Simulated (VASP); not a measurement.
Wanted: the native input for a VASP 6.6.1 run.

| Property | Result |
| --- | --- |
| Task | single point |
| Functional | PBE |
| Potentials or basis | VASP PAW PBE potentials, release 64 (Zr_sv) |
| Cutoff | 520 eV |
| k mesh | 16 × 16 × 16 |
| Occupations | fermi-dirac, width 0.05 eV |
| Spin | no spin polarisation |
| Dipole correction | no |
| Further INCAR settings | ALGO = Normal; EDIFF = 1e-06; NBANDS = 12 |

The structure of Zr lies in POSCAR:

```
Zr
1.0
   -1.8022092646      1.8022092646      1.8022092646
    1.8022092646     -1.8022092646      1.8022092646
    1.8022092646      1.8022092646     -1.8022092646
Zr
1
Direct
    0.0000000000      0.0000000000      0.0000000000
```

This cell differs from its parent crystal: volume scaled by 1.025.

The input as run:

INCAR

```
ALGO = Normal
EDIFF = 1E-6
ENCUT = 520
GGA = PE
ISIF = 2
ISMEAR = -1
LASPH = T
LCHARG = F
LREAL = F
LWAVE = F
NBANDS = 12
NELM = 80
PREC = Accurate
SIGMA = 0.05
```

KPOINTS

```
k-points
0
Gamma
  16 16 16
```

Potentials or basis: VASP PAW PBE potentials, release 64 (Zr_sv).

Launch:

```console
$ cat potpaw_PBE.64/Zr_sv/POTCAR > POTCAR
$ mpirun -np 1 vasp_std > vasp.out
```

It gave:

```
Pressure               : -2.1 GPa
Band gap on the k mesh : zero (band 6 reaches 9.77 eV, above the bottom of band 7 at 7.93 eV)
```

It took 36 s on 1 thread of Intel(R) Xeon(R) Platinum 8375C CPU @ 2.90GHz (Ice Lake) (shared host), peak memory 0.16 GiB.
